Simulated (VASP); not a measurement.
# WS2 (P6_3/mmc) in VASP: further runs

WS2 is run at these levels: PBE; tasks: relaxation of shape and atoms at fixed volume, relaxation of cell and atoms.

All numbers are computed with VASP 6.6.1; they aren't measurements. Logs are shortened: lines on timing, memory, paths and dates and some standing lists are left out, and cuts for length are marked.

### Step 1. The cell of the first run

Symmetry: P6_3/mmc, No. 194, hexagonal system. The conventional cell has a = 3.156 Å, b = 3.156 Å, c = 14.706 Å, α = 90.00°, β = 90.00°, γ = 120.00°. Within 3.2 Å of W (site symmetry -6m2) lie 6 S at 2.40 Å and 6 W at 3.16 Å. S (site symmetry 3m) has 3 W at 2.40 Å and 7 S at 3.11 to 3.16 Å within 3.2 Å.

### Step 2. Relaxation of shape and atoms at fixed volume, PBE (21.14 Å³/atom)

File INCAR:

```
PREC = Accurate
ENCUT = 600
EDIFF = 1E-7
ISMEAR = 0
SIGMA = 0.02
LREAL = False
LASPH = True
NELM = 100
ALGO = Normal
ISIF = 4
LWAVE = False
LCHARG = False
GGA = PE
IBRION = 2
NSW = 50
EDIFFG = -0.01
```

File KPOINTS:

```
Automatic mesh
0
Gamma
  12 12 2
```

File POSCAR:

```
WS2
1.0
    3.1555198895      0.0000000000      0.0000000000
   -1.5777599447      2.7327603865      0.0000000000
    0.0000000000      0.0000000000     14.7062557672
W S
2 4
Direct
    0.3333333333      0.6666666667      0.2500000000
    0.6666666667      0.3333333333      0.7500000000
    0.3333333333      0.6666666667      0.6442469363
    0.6666666667      0.3333333333      0.1442469363
    0.3333333333      0.6666666667      0.8557530637
    0.6666666667      0.3333333333      0.3557530637
```

Potentials or basis: VASP PAW PBE potentials, release 64 (W_sv, S).

On the command line:

```bash
$ cat potpaw_PBE.64/W_sv/POTCAR potpaw_PBE.64/S/POTCAR > POTCAR
$ mpirun -np 1 vasp_std > vasp.out
```

OUTCAR:

```text
PREC = Accurate
   ENCUT = 600
   EDIFF = 1E-7
   ISMEAR = 0
   LREAL = False
   LASPH = True
   NELM = 100
   ISIF = 4
   GGA = PE
   IBRION = 2
   NSW = 50
   EDIFFG = -0.01

 ion  position               nearest neighbor table
   1  0.333  0.667  0.250-   4 2.40   6 2.40   4 2.40   6 2.40   4 2.40   6 2.40
   2  0.667  0.333  0.750-   3 2.40   5 2.40   3 2.40   5 2.40   3 2.40   5 2.40
   3  0.333  0.667  0.644-   2 2.40   2 2.40   2 2.40
   4  0.667  0.333  0.144-   1 2.40   1 2.40   1 2.40
   5  0.333  0.667  0.856-   2 2.40   2 2.40   2 2.40
   6  0.667  0.333  0.356-   1 2.40   1 2.40   1 2.40

  LATTYP: Found a hexagonal cell.
 ALAT       =     3.1555198895
 C/A-ratio  =     4.6604858414

  Lattice vectors:

 A1 = (   3.1555198895,   0.0000000000,   0.0000000000)
 A2 = (  -1.5777599447,   2.7327603865,   0.0000000000)
 A3 = (   0.0000000000,   0.0000000000,  14.7062557672)

Analysis of symmetry for initial positions (statically):
=====================================================================
 Subroutine PRICEL returns:
 Original cell was already a primitive cell.

 Routine SETGRP: Setting up the symmetry group for a
 hexagonal supercell.

 Subroutine GETGRP returns: Found 24 space group operations
 (whereof 12 operations were pure point group operations)
 out of a pool of 24 trial point group operations.

The static configuration has the point symmetry D_3d.
 The point group associated with its full space group is D_6h.

Analysis of symmetry for dynamics (positions and initial velocities):
=====================================================================
 Subroutine PRICEL returns:
 Original cell was already a primitive cell.

 Routine SETGRP: Setting up the symmetry group for a
 hexagonal supercell.

 Subroutine GETGRP returns: Found 24 space group operations
 (whereof 12 operations were pure point group operations)
 out of a pool of 24 trial point group operations.

The dynamic configuration has the point symmetry D_3d.
 The point group associated with its full space group is D_6h.

 Subroutine INISYM returns: Found 24 space group operations
 (whereof 12 operations are pure point group operations),
 and found     1 'primitive' translations

[... 105 lines left out ...]
   NSW    =     50    number of steps for IOM
   IBRION =      2    ionic relax: 0-MD 1-quasi-New 2-CG
   NFREE  =      1    steps in history (QN), initial steepest desc. (CG)
   ISIF   =      4    stress and relaxation
   ISYM   =      2    0-nonsym 1-usesym 2-fastsym
   POTIM  = 0.5000    time-step for ionic-motion
   TEBEG  =    0.0;   TEEND  =   0.0 temperature during run
   PSTRESS=    0.0 pullay stress
   NELECT =      52.0000    total number of electrons
   NUPDOWN=      -1.0000    fix difference up-down
   EMIN   =  10.00;   EMAX   =-10.00  energy-range for DOS
   EFERMI =   0.00;   METHOD = LEGACY
   ISMEAR =     0;   SIGMA  =   0.02  broadening in eV -4-tet -1-fermi 0-gaus
   EFERMI_NEDOS =   21; number of points for ismear=-14 and -15
   IALGO  =     38    algorithm
   IMIX   =      4    mixing-type and parameters
     AMIX     =   0.40;   BMIX     =  1.00
     AMIX_MAG =   1.60;   BMIX_MAG =  1.00
  volume/ion in A,a.u.               =      21.14       142.63
  Fermi-wavevector in a.u.,A,eV,Ry     =   1.216236  2.298352 20.126136  1.479229
  Thomas-Fermi vector in A             =   2.351596
   LORBIT       =      0    0 simple, 1 ext, 2 COOP (PROOUT), +10 PAW based schemes
   GGA     = PE    functional components
   LHFCALC =     F    Hartree Fock is set to
   AEXX    =    0.0000 exact exchange contribution
   IVDW    =     0    specifies the selected vdW correction
   LEPSILON=     F    determine dielectric tensor
   LRPA    =     F    only Hartree local field effects (RPA)
 conjugate gradient relaxation of ions
 non-spin polarized calculation
 Gauss-broadening in eV      SIGMA  =   0.02
  energy-cutoff  :      600.00
  volume of cell :      126.82
 maximum number of plane-waves:      4270
 NGX is ok and might be reduce to    28
   NGX = 13   NGY = 13   NGZ = 59

--------------------------------------- Ionic step        1  -------------------------------------------

 number of electron      51.9999998 magnetization

 Free energy of the ion-electron system (eV)
  ---------------------------------------------------
  ext. energy  EPLUGINS =         0.00000000
  ---------------------------------------------------
  free energy    TOTEN  =       -47.31475363 eV

  energy without entropy =      -47.31475363  energy(sigma->0) =      -47.31475363

------------------------ aborting loop because EDIFF is reached ----------------------------------------

  FORCE on cell =-STRESS in cart. coord.  units (eV):
  Direction    XX          YY          ZZ          XY          YZ          ZX
  --------------------------------------------------------------------------------------
  -------------------------------------------------------------------------------------
  Total        3.2920566      3.2920566      3.4776503      0.0000000     -0.0000000     -0.0000000
  in kB       41.5913760     41.5913760     43.9361405      0.0000000     -0.0000000     -0.0000000
  external PRESSURE =      42.3729642 kB  Pullay stress =       0.0000000 kB
[... 267 lines left out ...]
--------------------------------------- Ionic step        8  -------------------------------------------

 number of electron      51.9999996 magnetization

 Free energy of the ion-electron system (eV)
  ---------------------------------------------------
  ext. energy  EPLUGINS =         0.00000000
  ---------------------------------------------------
  free energy    TOTEN  =       -47.36481570 eV

  energy without entropy =      -47.36481570  energy(sigma->0) =      -47.36481570

 E-fermi :   5.1986     XC(G=0):  -9.7207

 val. band max:        5.0595918543   @ k =   0.0000   0.0000   0.0000
 cond. band min:       6.6471052106   @ k =   0.3333   0.3333   0.0000
 fundamental gap:      1.5875133564
 Fermi energy:         5.1986378915

 k-point     1 :       0.0000    0.0000    0.0000
  band No.  band energies     occupation
      1     -69.2070      2.00000
      2     -69.2070      2.00000
      3     -33.4351      2.00000
      4     -33.4351      2.00000
      5     -33.2911      2.00000
      6     -33.2911      2.00000
[... 805 lines left out ...]
     30       7.4077      0.00000
     31       8.4972      0.00000

 [... further k-points ...]

------------------------ aborting loop because EDIFF is reached ----------------------------------------

  FORCE on cell =-STRESS in cart. coord.  units (eV):
  Direction    XX          YY          ZZ          XY          YZ          ZX
  --------------------------------------------------------------------------------------
  -------------------------------------------------------------------------------------
  Total        0.0142916      0.0142916      0.0473118      0.0000000      0.0000000      0.0000000
  in kB        0.1805586      0.1805586      0.5977311      0.0000000      0.0000000      0.0000000
  external PRESSURE =       0.3196161 kB  Pullay stress =       0.0000000 kB
[... 21 lines left out ...]
  FREE ENERGIE OF THE ION-ELECTRON SYSTEM (eV)
  ---------------------------------------------------
  free  energy   TOTEN  =       -47.3648157013 eV

  energy  without entropy=      -47.3648157013  energy(sigma->0) =      -47.36481570

 reached required accuracy - stopping structural energy minimisation
```

OSZICAR:

```text
N       E                     dE             d eps       ncg     rms          rms(c)
DAV:   1     0.555855461540E+03    0.55586E+03   -0.30862E+04  2604   0.181E+03
DAV:   2    -0.144846768529E+02   -0.57034E+03   -0.55839E+03  2871   0.456E+02
DAV:   3    -0.490491124715E+02   -0.34564E+02   -0.34256E+02  3021   0.103E+02
[... 78 lines left out ...]
DAV:   1    -0.473648036225E+02   -0.94959E-05   -0.25962E-03  2440   0.196E-01    0.502E-02
DAV:   2    -0.473648152903E+02   -0.11668E-04   -0.13189E-04  2851   0.510E-02    0.205E-02
DAV:   3    -0.473648153021E+02   -0.11862E-07   -0.26441E-06  2522   0.929E-03    0.143E-02
DAV:   4    -0.473648159363E+02   -0.63420E-06   -0.18357E-06  2596   0.693E-03    0.458E-03
DAV:   5    -0.473648156981E+02    0.23823E-06   -0.45757E-07  2293   0.386E-03    0.229E-03
DAV:   6    -0.473648157013E+02   -0.32323E-08   -0.34175E-08  1465   0.105E-03
   8 F= -.47364816E+02 E0= -.47364816E+02  d E =-.283868E-04
```

Run time: 32 min. Hardware: 1 thread of Oxide Virtual Turin-like, shared host; peak memory 0.37 GiB.

What came out:

* Free energy: -47.3648 eV
* Energy gained by relaxing: 8.3 meV/atom
* Ionic steps: 8
* Pressure after relaxing: 0.0 GPa
* Band gap on the k mesh: 1.59 eV (least direct gap 1.79 eV)

The path:
```csv
step,energy change (eV),largest force (eV/Å),pressure (GPa),volume (Å³)
1,0.0000,0.5589,4.24,126.82
2,-0.0282,0.0104,1.73,126.82
3,-0.0283,0.0189,1.86,126.82
4,-0.0445,0.0175,0.99,126.82
5,-0.0500,0.0173,0.14,126.82
6,-0.0500,0.0173,0.10,126.82
7,-0.0500,0.0141,-0.03,126.82
8,-0.0501,0.0009,0.03,126.82
```

Final structure:
```cif
data_structure
_symmetry_space_group_name_H-M 'P 1'
_symmetry_Int_Tables_number 1
_cell_length_a 3.1878
_cell_length_b 3.1878
_cell_length_c 14.4103
_cell_angle_alpha 90.000
_cell_angle_beta 90.000
_cell_angle_gamma 120.000
_cell_volume 126.82
loop_
_atom_site_label
_atom_site_type_symbol
_atom_site_fract_x
_atom_site_fract_y
_atom_site_fract_z
_atom_site_occupancy
W1 W 0.33333 0.66667 0.25000 1
W2 W 0.66667 0.33333 0.75000 1
S1 S 0.33333 0.66667 0.64098 1
S2 S 0.66667 0.33333 0.14098 1
S3 S 0.33333 0.66667 0.85902 1
S4 S 0.66667 0.33333 0.35902 1
```

Caveat: spin-orbit coupling is left out, which moves the levels of the heavy elements; this functional lacks dispersion, which binds layers or chains, so the pressure and a relaxed spacing across them are unreliable.

### Step 3. Relaxation of cell and atoms, PBE

This run uses another cell than the first one, of 21.79 Å³/atom.

File INCAR:

```
PREC = Accurate ; ENCUT = 600
EDIFF = 1E-7 ; ISMEAR = 0
SIGMA = 0.02 ; LREAL = False
LASPH = True ; NELM = 60
ALGO = Normal ; ISIF = 3
LWAVE = False ; LCHARG = False
GGA = PE ; IBRION = 2
NSW = 100 ; EDIFFG = -0.005
```

File KPOINTS:

```
regular mesh
0
Gamma
  12 12 2
```

POSCAR, as its differences from that of step 2:

```diff
@@ -2,5 +2,5 @@
 1.0
-    3.1555198895      0.0000000000      0.0000000000
-   -1.5777599447      2.7327603865      0.0000000000
-    0.0000000000      0.0000000000     14.7062557672
+    3.1877212961      0.0000000000      0.0000000000
+   -1.5938606480      2.7606476226      0.0000000000
+    0.0000000000      0.0000000000     14.8563299668
 W S
```

Potentials or basis: VASP PAW PBE potentials, release 64 (W_sv, S).

On the command line:

```bash
$ cat potpaw_PBE.64/W_sv/POTCAR potpaw_PBE.64/S/POTCAR > POTCAR
$ mpirun -np 1 vasp_std > vasp.out
```

It took 5.8 min on 1 thread of Oxide Virtual Turin-like, shared host; peak memory 0.35 GiB.

Results (log left out):

```
Free energy             : -47.3656 eV
Pressure after relaxing : 0.0 GPa
Band gap on the k mesh  : 1.64 eV (least direct gap 1.80 eV)
```

Forces on the atoms (eV/Å):
```
W    0.000  0.000  0.000
W    0.000  0.000  0.000
S    0.000  0.000 -0.002
S    0.000  0.000 -0.002
S    0.000  0.000  0.002
S    0.000  0.000  0.002
```

Final structure:
```cif
data_structure
_symmetry_space_group_name_H-M 'P 1'
_symmetry_Int_Tables_number 1
_cell_length_a 3.1877
_cell_length_b 3.1877
_cell_length_c 14.8563
_cell_angle_alpha 90.000
_cell_angle_beta 90.000
_cell_angle_gamma 120.000
_cell_volume 130.74
loop_
_atom_site_label
_atom_site_type_symbol
_atom_site_fract_x
_atom_site_fract_y
_atom_site_fract_z
_atom_site_occupancy
W1 W 0.33333 0.66667 0.25000 1
W2 W 0.66667 0.33333 0.75000 1
S1 S 0.33333 0.66667 0.64425 1
S2 S 0.66667 0.33333 0.14425 1
S3 S 0.33333 0.66667 0.85575 1
S4 S 0.66667 0.33333 0.35575 1
```

Levels at points of the mesh, in eV from the valence-band top:
```csv
k point,band 22,band 23,band 24,band 25,band 26,band 27,band 28,band 29,band 30,band 31
"(0.00, 0.00, 0.00)",-1.79,-1.79,-1.79,-0.41,0.00,2.70,2.70,2.71,2.74,2.84
"(0.50, 0.00, 0.00)",-2.31,-1.46,-1.44,-1.11,-1.09,2.66,2.66,3.08,3.14,3.75
"(0.00, 0.00, 0.50)",-1.79,-1.79,-1.79,-0.18,-0.18,2.70,2.70,2.70,2.72,2.85
"(0.50, 0.00, 0.50)",-2.31,-1.45,-1.45,-1.10,-1.10,2.66,2.66,3.11,3.11,3.86
```

Caveat: the relaxation stopped at its first step, so nothing moved; spin-orbit coupling is left out, which moves the levels of the heavy elements; this functional lacks dispersion, which binds layers or chains, so the pressure and a relaxed spacing across them are unreliable. Expect the measured gap to be larger: semilocal functionals such as PBE lack the derivative discontinuity.
